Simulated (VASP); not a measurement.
Write the native input for VASP 6.6.1 that does the following.

```
Task                   : single point
Functional             : r2SCAN
Potentials or basis    : VASP PAW PBE potentials, release 64 (Ru_pv, S)
Cutoff                 : 520 eV
k mesh                 : 12 × 12 × 12
Occupations            : gaussian, width 0.05 eV
Spin                   : no spin polarisation
Dipole correction      : no
Further INCAR settings : ALGO = Normal; EDIFF = 1e-07; NBANDS = 17
```

RuS:

```xyz
2
Lattice="0.0443 2.4386 2.4572 2.4293 0.0371 2.4644 2.4483 2.4648 0.0181" Properties=species:S:1:pos:R:3 pbc="T T T"
Ru    2.4304    2.5023    2.4789
S     0.0305   -0.0321   -0.0091
```

This cell differs from its parent crystal: atoms moved at random and the cell strained at random.

The input as run:

POSCAR

```
RuS
1.0
    0.0442831210      2.4386090637      2.4572166628
    2.4293326128      0.0370853223      2.4644144614
    2.4483077383      2.4647819878      0.0181101968
Ru S
1 1
Direct
    0.5149518623      0.4887862312      0.4983814308
   -0.0149518623      0.0112137688      0.0016185692
```

INCAR.step1

```
SYSTEM = RuS
  PREC = Accurate
  ENCUT = 520
  ISMEAR = 0
  SIGMA = 0.05
  LREAL = .False.
  LASPH = .True.
  NELM = 60
  NBANDS = 17
  GGA = PE
  ALGO = Normal
  EDIFF = 1E-4
  LWAVE = .True.
  LCHARG = .False.
```

INCAR.step2

```
SYSTEM = RuS
  PREC = Accurate
  ENCUT = 520
  EDIFF = 1E-7
  ISMEAR = 0
  SIGMA = 0.05
  LREAL = .False.
  LASPH = .True.
  NELM = 60
  ALGO = Normal
  ISIF = 2
  LWAVE = .False.
  LCHARG = .False.
  METAGGA = R2SCAN
  LMIXTAU = .True.
  NBANDS = 17
  ISTART = 1
```

KPOINTS

```
Automatic mesh
0
Gamma
  12 12 12
  0 0 0
```

Potentials or basis: VASP PAW PBE potentials, release 64 (Ru_pv, S).

The run is started by

```sh
$ cat potpaw_PBE.64/Ru_pv/POTCAR potpaw_PBE.64/S/POTCAR > POTCAR
$ cp INCAR.step1 INCAR
$ mpirun -np 1 vasp_std > vasp.out
$ cp INCAR.step2 INCAR
$ mpirun -np 1 vasp_std > vasp.out
```

Results of the run:

```json
{
 "Pressure": "3.7 GPa",
 "Largest force": "0.972 eV/Å",
 "Band gap on the k mesh": "zero (bands 10 and 11 overlap by 1.89 eV)"
}
```

Caveat: the cell differs from its parent crystal (atoms moved at random and the cell strained at random); the cell stands under pressure; an empty level that is flat over the whole mesh marks a ghost state of the potentials, not a band; the PAW data sets were made with another functional, which shifts forces and pressure a little.

Run time: 83 min on 1 thread of AMD EPYC 7R13 (shared host), peak memory 0.47 GiB.
